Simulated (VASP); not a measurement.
Wanted: the native input for a VASP 6.6.1 run.

- Task: single point
- Functional: PBE
- Potentials or basis: VASP PAW PBE potentials, release 64 (Ga_d, N)
- Cutoff: 600 eV
- k mesh: 12 × 12 × 6
- Occupations: gaussian, width 0.02 eV
- Spin: no spin polarisation
- Dipole correction: no
- Further INCAR settings: ALGO = Normal; EDIFF = 1e-06; NBANDS = 26

The structure of GaN lies in POSCAR:

```
GaN
1.0
    3.2186221019      0.0000000000      0.0000000000
   -1.6093110510      2.7874085055      0.0000000000
    0.0000000000      0.0000000000      5.2435440673
Ga N
2 2
Direct
    0.3333333333      0.6666666667      0.0001330936
    0.6666666667      0.3333333333      0.5001330936
    0.3333333333      0.6666666667      0.3768669064
    0.6666666667      0.3333333333      0.8768669064
```

The input as run:

INCAR

```
PREC = Accurate
ENCUT = 600
EDIFF = 1E-6
ISMEAR = 0
SIGMA = 0.02
LREAL = F
LASPH = T
NELM = 120
ALGO = Normal
ISIF = 2
LWAVE = F
LCHARG = T
GGA = PE
LELF = T
LVHAR = T
NBANDS = 26
GGA_COMPAT = F
```

KPOINTS

```
regular mesh
0
Gamma
  12 12 6
```

Potentials or basis: VASP PAW PBE potentials, release 64 (Ga_d, N).

Command:

```console
$ cat potpaw_PBE.64/Ga_d/POTCAR potpaw_PBE.64/N/POTCAR > POTCAR
$ mpirun -np 1 vasp_std > vasp.out
```

Results of the run:

```yaml
Pressure: 0.0 GPa
Band_gap_on_the_k_mesh: 1.71 eV
```

It took 2.4 min on 1 thread of Intel Xeon 8481C, on a shared host, peak memory 0.24 GiB.
